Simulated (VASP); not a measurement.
# Nb2Si2O (I4/mmm) in VASP: single point with PBE

Aim: the single point of Nb2Si2O with PBE.

Program: VASP 6.6.1. These are calculated values, not measurements. Logs are shortened: lines on timing, memory, paths and dates and some standing lists are left out, and cuts for length are marked.

## 1. The cell of the first run

Symmetry: I4/mmm, No. 139, tetragonal system. The conventional cell has a = 3.717 Å, b = 3.717 Å, c = 10.181 Å, α = 90.00°, β = 90.00°, γ = 90.00°. Nb (site symmetry -4m2) has 4 Si at 2.25 Å and 4 Nb at 2.63 Å within 3.0 Å. Within 3.0 Å of Si (site symmetry 4mm) lie 4 Nb at 2.25 Å and 1 Si at 2.55 Å and 4 O at 2.92 Å. Within 3.9 Å of O (site symmetry 4/mmm) lie 10 Si at 2.92 to 3.82 Å and 8 Nb at 3.15 Å and 4 O at 3.72 Å.

The cell was generated, and may not be a known phase.

## 2. Single point, PBE, collinear spin, zero start

Input file INCAR:

```
PREC = Accurate
ENCUT = 600
EDIFF = 1E-6
ISMEAR = 0
SIGMA = 0.1
LREAL = False
LASPH = True
NELM = 200
ALGO = Normal
ISIF = 2
LWAVE = False
LCHARG = False
ISPIN = 2
MAGMOM = 0 0 0 0 0
LORBIT = 11
LMAXMIX = 4
GGA = PE
NBANDS = 32
GGA_COMPAT = False
```

Input file KPOINTS:

```
regular mesh
0
Gamma
  6 6 6
```

Input file POSCAR:

```
Nb2Si2O
1.0
   -1.8585939100      1.8585939100      5.0904363500
    1.8585939100     -1.8585939100      5.0904363500
    1.8585939100      1.8585939100     -5.0904363500
Nb Si O
2 2 1
Direct
    0.7500000000      0.2500000000      0.5000000000
    0.2500000000      0.7500000000      0.5000000000
    0.3750000000      0.3750000000      0.0000000000
    0.6250000000      0.6250000000      0.0000000000
    0.0000000000      0.0000000000      0.0000000000
```

Potentials or basis: VASP PAW PBE potentials, release 64 (Nb_sv, Si, O).

Started as:

```console
$ cat potpaw_PBE.64/Nb_sv/POTCAR potpaw_PBE.64/Si/POTCAR potpaw_PBE.64/O/POTCAR > POTCAR
$ mpirun -np 1 vasp_std > vasp.out
```

OUTCAR:

```text
PREC = Accurate
   ENCUT = 600
   EDIFF = 1E-6
   ISMEAR = 0
   LREAL = False
   LASPH = True
   NELM = 200
   ISIF = 2
   ISPIN = 2
   LORBIT = 11
   GGA = PE

 ion  position               nearest neighbor table
   1  0.750  0.250  0.500-   4 2.25   3 2.25   3 2.25   4 2.25   2 2.63   2 2.63   2 2.63   2 2.63

   2  0.250  0.750  0.500-   4 2.25   3 2.25   3 2.25   4 2.25   1 2.63   1 2.63   1 2.63   1 2.63

   3  0.375  0.375  0.000-   1 2.25   2 2.25   2 2.25   1 2.25   4 2.55
   4  0.625  0.625  0.000-   1 2.25   2 2.25   2 2.25   1 2.25   3 2.55
   5  0.000  0.000  0.000-

  LATTYP: Found a body centered tetragonal cell.
 ALAT       =     3.7171878200
 C/A-ratio  =     2.7388642148

  Lattice vectors:

 A1 = (  -1.8585939100,   1.8585939100,   5.0904363500)
 A2 = (   1.8585939100,  -1.8585939100,   5.0904363500)
 A3 = (   1.8585939100,   1.8585939100,  -5.0904363500)

Analysis of symmetry for initial positions (statically):
=====================================================================
 Subroutine PRICEL returns:
 Original cell was already a primitive cell.

 Routine SETGRP: Setting up the symmetry group for a
 body centered tetragonal supercell.

 Subroutine GETGRP returns: Found 16 space group operations
 (whereof 16 operations were pure point group operations)
 out of a pool of 16 trial point group operations.

The static configuration has the point symmetry D_4h.

Analysis of symmetry for dynamics (positions and initial velocities):
=====================================================================
 Subroutine PRICEL returns:
 Original cell was already a primitive cell.

 Routine SETGRP: Setting up the symmetry group for a
 body centered tetragonal supercell.

 Subroutine GETGRP returns: Found 16 space group operations
 (whereof 16 operations were pure point group operations)
 out of a pool of 16 trial point group operations.

The dynamic configuration has the point symmetry D_4h.

Analysis of structural, dynamic, and magnetic symmetry:
=====================================================================
 Subroutine PRICEL returns:
 Original cell was already a primitive cell.

 Routine SETGRP: Setting up the symmetry group for a
 body centered tetragonal supercell.

 Subroutine GETGRP returns: Found 16 space group operations
 (whereof 16 operations were pure point group operations)
 out of a pool of 16 trial point group operations.

The overall configuration has the point symmetry D_4h.

 Subroutine INISYM returns: Found 16 space group operations
 (whereof 16 operations are pure point group operations),
 and found     1 'primitive' translations

----------------------------------------------------------------------------------------

                                     Primitive cell

  volume of cell :      70.3370

  direct lattice vectors                    reciprocal lattice vectors
    -1.858593910  1.858593910  5.090436350     0.000000000  0.269020574  0.098223407
     1.858593910 -1.858593910  5.090436350     0.269020574  0.000000000  0.098223407
     1.858593910  1.858593910 -5.090436350     0.269020574  0.269020574  0.000000000

  length of vectors
     5.728986374  5.728986374  5.728986374     0.286391178  0.286391178  0.380452544

  position of ions in fractional coordinates (direct lattice)
     0.750000000  0.250000000  0.500000000
     0.250000000  0.750000000  0.500000000
     0.375000000  0.375000000  0.000000000
     0.625000000  0.625000000  0.000000000
     0.000000000  0.000000000  0.000000000

  ion indices of the primitive-cell ions
   primitive index   ion index
                 1           1
                 2           2
                 3           3
                 4           4
                 5           5

----------------------------------------------------------------------------------------

 KPOINTS: regular mesh

Automatic generation of k-mesh.
 Grid dimensions read from file:
 generate k-points for:    6    6    6

 Generating k-lattice:

  Cartesian coordinates                     Fractional coordinates (reciprocal lattice)
     0.000000000  0.044836762  0.016370568     0.166666667 -0.000000000  0.000000000
     0.044836762  0.000000000  0.016370568    -0.000000000  0.166666667  0.000000000
     0.044836762  0.044836762  0.000000000     0.000000000  0.000000000  0.166666667

  Length of vectors
     0.047731863  0.047731863  0.063408757

  Shift w.r.t. Gamma in fractional coordinates (k-lattice)
     0.000000000  0.000000000  0.000000000

 Subroutine IBZKPT returns following result:
 ===========================================

 Found     30 irreducible k-points:

 Following reciprocal coordinates:
            Coordinates               Weight
  0.000000  0.000000  0.000000      1.000000
  0.166667 -0.000000  0.000000      8.000000
  0.333333  0.000000 -0.000000      8.000000
  0.500000  0.000000 -0.000000      4.000000
  0.166667  0.166667  0.000000      8.000000
  0.333333  0.166667  0.000000     16.000000
[... 16 lines left out ...]
 -0.333333 -0.333333  0.166667      8.000000
 -0.166667 -0.333333  0.166667      8.000000
 [... further k-points ...]
   k-points           NKPTS =     30   k-points in BZ     NKDIM =     30   number of bands    NBANDS=     32
   number of dos      NEDOS =    301   number of ions     NIONS =      5
   total plane-waves  NPLWV = 110592
   dimension x,y,z NGX =    48 NGY =   48 NGZ =   48
   dimension x,y,z NGXF=    96 NGYF=   96 NGZF=   96
   ions per type =               2   2   1
   NGX,Y,Z   is equivalent  to a cutoff of  13.93, 13.93, 13.93 a.u.
   NGXF,Y,Z  is equivalent  to a cutoff of  27.86, 27.86, 27.86 a.u.
 SYSTEM =  unknown system
   PREC   = accura    normal or accurate (medium, high low for compatibility)
   ISTART =      0    job   : 0-new  1-cont  2-samecut
   ICHARG =      2    charge: 1-file 2-atom 10-const
   ISPIN  =      2    spin polarized calculation?
   LNONCOLLINEAR =      F non collinear calculations
   LSORBIT =      F    spin-orbit coupling
   LASPH  =      T    aspherical Exc in radial PAW
   ENCUT  =  600.0 eV  44.10 Ry    6.64 a.u.  11.44 11.44 11.44*2*pi/ulx,y,z
   NELM   =    200;   NELMIN=  2; NELMDL= -5     # of ELM steps
   EDIFF  = 0.1E-05   stopping-criterion for ELM
   LREAL  =      F    real-space projection
   EDIFFG = 0.1E-04   stopping-criterion for IOM
   NSW    =      0    number of steps for IOM
   IBRION =     -1    ionic relax: 0-MD 1-quasi-New 2-CG
   NFREE  =      0    steps in history (QN), initial steepest desc. (CG)
   ISIF   =      2    stress and relaxation
   ISYM   =      2    0-nonsym 1-usesym 2-fastsym
   POTIM  = 0.5000    time-step for ionic-motion
   TEBEG  =    0.0;   TEEND  =   0.0 temperature during run
   PSTRESS=    0.0 pullay stress
   NELECT =      40.0000    total number of electrons
   NUPDOWN=      -1.0000    fix difference up-down
   EMIN   =  10.00;   EMAX   =-10.00  energy-range for DOS
   EFERMI =   0.00;   METHOD = LEGACY
   ISMEAR =     0;   SIGMA  =   0.10  broadening in eV -4-tet -1-fermi 0-gaus
   EFERMI_NEDOS =   21; number of points for ismear=-14 and -15
   IALGO  =     38    algorithm
   IMIX   =      4    mixing-type and parameters
     AMIX     =   0.40;   BMIX     =  1.00
     AMIX_MAG =   1.60;   BMIX_MAG =  1.00
  volume/ion in A,a.u.               =      14.07        94.93
  Fermi-wavevector in a.u.,A,eV,Ry     =   1.356335  2.563101 25.029868  1.839643
  Thomas-Fermi vector in A             =   2.483346
   LORBIT       =     11    0 simple, 1 ext, 2 COOP (PROOUT), +10 PAW based schemes
   GGA     = PE    functional components
   LHFCALC =     F    Hartree Fock is set to
   AEXX    =    0.0000 exact exchange contribution
   IVDW    =     0    specifies the selected vdW correction
   LEPSILON=     F    determine dielectric tensor
   LRPA    =     F    only Hartree local field effects (RPA)
 spin polarized calculation
 Gauss-broadening in eV      SIGMA  =   0.10
  energy-cutoff  :      600.00
  volume of cell :       70.34
 maximum number of plane-waves:      2389
 NGX is ok and might be reduce to    48

 number of electron      40.0000000 magnetization       0.0002914

 number of electron      40.0000000 magnetization      -0.0000834

 Free energy of the ion-electron system (eV)
  ---------------------------------------------------
  ext. energy  EPLUGINS =         0.00000000
  ---------------------------------------------------
  free energy    TOTEN  =       -27.68014130 eV

  energy without entropy =      -27.66029946  energy(sigma->0) =      -27.67022038

 E-fermi :   9.4539     XC(G=0): -11.6986

 val. band max:        9.3878552153   @ k =  -0.3333   0.5000   0.1667
 cond. band min:       9.4581782493   @ k =  -0.3333  -0.3333   0.1667
 fundamental gap:      0.0703230340
 Fermi energy:         9.4538958528

 spin component 1

 k-point     1 :       0.0000    0.0000    0.0000
  band No.  band energies     occupation
      1     -44.8520      1.00000
      2     -44.2812      1.00000
      3     -21.7877      1.00000
      4     -21.7877      1.00000
      5     -21.2589      1.00000
      6     -20.6675      1.00000
[... 24 lines left out ...]
     31      17.8812      0.00000
     32      19.1696      0.00000

 k-point     2 :       0.1667   -0.0000    0.0000
  band No.  band energies     occupation
      1     -44.8141      1.00000
      2     -44.3196      1.00000
      3     -21.7059      1.00000
      4     -21.6840      1.00000
      5     -21.2165      1.00000
      6     -20.7058      1.00000
[... 24 lines left out ...]
     31      17.8939      0.00000
     32      19.3408      0.00000
[... 733 lines left out ...]
     31      19.1857      0.00000
     32      19.8242      0.00000

 k-point    24 :      -0.1667   -0.3333    0.1667
  band No.  band energies     occupation
      1     -44.8141      1.00000
      2     -44.3197      1.00000
      3     -21.7060      1.00000
      4     -21.6841      1.00000
      5     -21.2183      1.00000
      6     -20.7054      1.00000
[... 24 lines left out ...]
     31      18.1649      0.00000
     32      19.1826      0.00000

 [... further k-points ...]

 spin component 2

 k-point     1 :       0.0000    0.0000    0.0000
  band No.  band energies     occupation
      1     -44.8520      1.00000
      2     -44.2812      1.00000
      3     -21.7877      1.00000
      4     -21.7877      1.00000
      5     -21.2589      1.00000
      6     -20.6675      1.00000
[... 24 lines left out ...]
     31      17.8812      0.00000
     32      19.1696      0.00000

 k-point     2 :       0.1667   -0.0000    0.0000
  band No.  band energies     occupation
      1     -44.8141      1.00000
      2     -44.3197      1.00000
      3     -21.7059      1.00000
      4     -21.6840      1.00000
      5     -21.2165      1.00000
      6     -20.7058      1.00000
[... 24 lines left out ...]
     31      17.8939      0.00000
     32      19.3408      0.00000
[... 733 lines left out ...]
     31      19.1857      0.00000
     32      19.8222      0.00000

 k-point    24 :      -0.1667   -0.3333    0.1667
  band No.  band energies     occupation
      1     -44.8141      1.00000
      2     -44.3197      1.00000
      3     -21.7060      1.00000
      4     -21.6841      1.00000
      5     -21.2183      1.00000
      6     -20.7054      1.00000
[... 24 lines left out ...]
     31      18.1649      0.00000
     32      19.1826      0.00000

 [... further k-points ...]

------------------------ aborting loop because EDIFF is reached ----------------------------------------

  FORCE on cell =-STRESS in cart. coord.  units (eV):
  Direction    XX          YY          ZZ          XY          YZ          ZX
  --------------------------------------------------------------------------------------
  -------------------------------------------------------------------------------------
  Total       32.1749830     32.1749830     18.3829325      0.0000000     -0.0000000      0.0000000
  in kB      732.9002780    732.9002780    418.7370154      0.0000000     -0.0000000      0.0000000
  external PRESSURE =     628.1791905 kB  Pullay stress =       0.0000000 kB

 VOLUME and BASIS-vectors are now :
 -----------------------------------------------------------------------------
  energy-cutoff  :      600.00
  volume of cell :       70.34
      direct lattice vectors                 reciprocal lattice vectors
    -1.858593910  1.858593910  5.090436350     0.000000000  0.269020574  0.098223407
     1.858593910 -1.858593910  5.090436350     0.269020574  0.000000000  0.098223407
     1.858593910  1.858593910 -5.090436350     0.269020574  0.269020574  0.000000000

 POSITION                                       TOTAL-FORCE (eV/Angst)
 -----------------------------------------------------------------------------------
     -0.00000      1.85859      2.54522        -0.000000     -0.000000     -0.000000
      1.85859     -0.00000      2.54522        -0.000000     -0.000000     -0.000000
      0.00000      0.00000      3.81783         0.000000      0.000000      9.541624
      0.00000      0.00000      6.36305         0.000000      0.000000     -9.541624
      0.00000      0.00000      0.00000        -0.000000     -0.000000     -0.000000
 -----------------------------------------------------------------------------------
    total drift:                                0.000000     -0.000000      0.000000

  FREE ENERGIE OF THE ION-ELECTRON SYSTEM (eV)
  ---------------------------------------------------
  free  energy   TOTEN  =       -27.6801413049 eV

  energy  without entropy=      -27.6602994553  energy(sigma->0) =      -27.67022038

 total charge

# of ion       s       p       d       tot
------------------------------------------
    1        2.270   6.032   3.110  11.412
    2        2.270   6.032   3.110  11.412
    3        0.880   1.050   0.000   1.930
    4        0.880   1.050   0.000   1.930
    5        1.613   3.105   0.000   4.718
--------------------------------------------------
tot          7.913  17.269   6.220  31.402

 magnetization (x)

# of ion       s       p       d       tot
------------------------------------------
    1       -0.000   0.000  -0.000  -0.000
    2       -0.000   0.000  -0.000  -0.000
    3       -0.000  -0.000   0.000  -0.000
    4       -0.000  -0.000   0.000  -0.000
    5       -0.000  -0.000   0.000  -0.000
--------------------------------------------------
tot         -0.000  -0.000  -0.000  -0.000
```

It took 6.1 min on 1 thread of Intel Xeon 8481C, shared host; peak memory 0.48 GiB.

Results:

```
Free energy                                           : -27.6801 eV
Pressure                                              : 62.8 GPa
Largest force                                         : 9.542 eV/Å
Band gap on the k mesh                                : zero (filled and empty bands overlap)
Net moment                                            : 0.00 μB per cell
Valence electrons inside the program's atomic spheres : Nb 11.41; Si 1.93; O 4.72
```

Forces in eV/Å, atoms in the order of the input:
```
Nb   0.000  0.000  0.000
Nb   0.000  0.000  0.000
Si   0.000  0.000  9.542
Si   0.000  0.000 -9.542
O    0.000  0.000  0.000
```

Stress tensor (GPa, compression positive):
```
73.29  0.00  0.00
 0.00 73.29  0.00
 0.00  0.00 41.87
```

Levels at points of the mesh, in eV from the Fermi level:
Spin up:
| k point | band 17 | band 18 | band 19 | band 20 | band 21 | band 22 | band 23 | band 24 |
| --- | --- | --- | --- | --- | --- | --- | --- | --- |
| (0.00, 0.00, 0.00) | -1.02 | -1.02 | 0.63 | 0.75 | 0.75 | 1.29 | 1.75 | 4.84 |
| (0.50, 0.00, 0.00) | -1.74 | -1.55 | -0.54 | 0.05 | 0.10 | 0.39 | 0.57 | 0.81 |
| (0.50, 0.50, 0.00) | -2.08 | -0.64 | -0.50 | -0.15 | 0.30 | 0.76 | 1.48 | 3.02 |
| (0.50, 0.50, 0.50) | -2.24 | -2.24 | -0.95 | 0.67 | 0.67 | 1.10 | 3.10 | 4.95 |
Spin down:
```tsv
k point	band 16	band 17	band 18	band 19	band 20	band 21	band 22	band 23	band 24	band 25
(0.00, 0.00, 0.00)	-3.68	-1.02	-1.02	0.63	0.75	0.75	1.29	1.75	4.84	4.84
(0.50, 0.00, 0.00)	-2.21	-1.74	-1.55	-0.54	0.05	0.10	0.39	0.57	0.81	1.17
(0.50, 0.50, 0.00)	-2.67	-2.08	-0.64	-0.50	-0.15	0.30	0.76	1.48	3.02	3.14
(0.50, 0.50, 0.50)	-3.55	-2.24	-2.24	-0.95	0.67	0.67	1.10	3.10	4.95	4.95
```

Caveat: the stress differs along the axes, from 42 to 73 GPa; forces of over 1 eV/Å act on the atoms, so gaps and moduli don't describe the material at rest.

The gap in the log of VASP goes by the Fermi energy; the results here count the filled bands.